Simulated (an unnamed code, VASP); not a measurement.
**Two plane-wave programs on SiC**

```
Si C
1.0
    -3.05619    0.00000    0.00000
     0.00000    0.00000   -5.01617
     0.00000   -5.29347    0.00000
Si C
4 4
Direct
  0.51234 0.99540 0.16667
  0.00104 0.99540 0.66667
  0.99896 0.49540 0.33333
  0.48766 0.49540 0.83333
  0.49898 0.61960 0.16667
  0.98878 0.61960 0.66667
  0.01122 0.11960 0.33333
  0.50102 0.11960 0.83333
```

Change from the starting cell: mode 4 frozen in at +0.000 Å and mode 5 at -0.038 Å (largest displacements).

Alike in both runs: task single point; functional LDA; k mesh 10 × 6 × 6; occupations gaussian, width 0.05 eV; no spin polarisation.

```csv
,VASP,unnamed code
version,VASP 6.6.1,unnamed code
potentials or method,"VASP PAW LDA potentials, release 64 (Si, C)","scalar-relativistic, plane waves, PAW"
plane-wave cutoff (eV),600,520
valence electrons in the cell,32,32
```

```tsv
	VASP	unnamed code	unnamed code less VASP
gap on the k mesh at the Fermi level (eV)	2.12	2.13	+0.015
least direct gap on the mesh (eV)	2.68	2.69	+0.010
pressure (GPa)	0.2	0.0	-0.25
traceless stress, the component that is largest in VASP (GPa)	-0.14	-0.13	+0.003
rms of the force components (eV/Å)	0.081	0.081	+0.0001
```

The unnamed code warns that its potentials were made for another functional, while VASP's fit it. LDA's correlation is that of Perdew and Zunger in VASP and of Perdew and Wang (1992) in the unnamed code. Atom by atom the forces differ by 0.000 eV/Å (rms over components).

Cost of the runs:

|  | VASP | unnamed code |
| --- | --- | --- |
| wall time | not given | 20 s |
| run on | 1 core | 2 threads |
| processor | virtual AMD Turin | Arm Neoverse V1 |
| launch command | `mpirun -np 1 vasp_std > vasp.out` | `dft run input.yaml --threads 2 --pin off --max-ram 4096MiB --backend cpu --events-out ev --progress --plain --runs-dir out` |

Each run was timed once on a shared host, so it is rough. A time includes anything else that the run computed. The unnamed code was a development build.
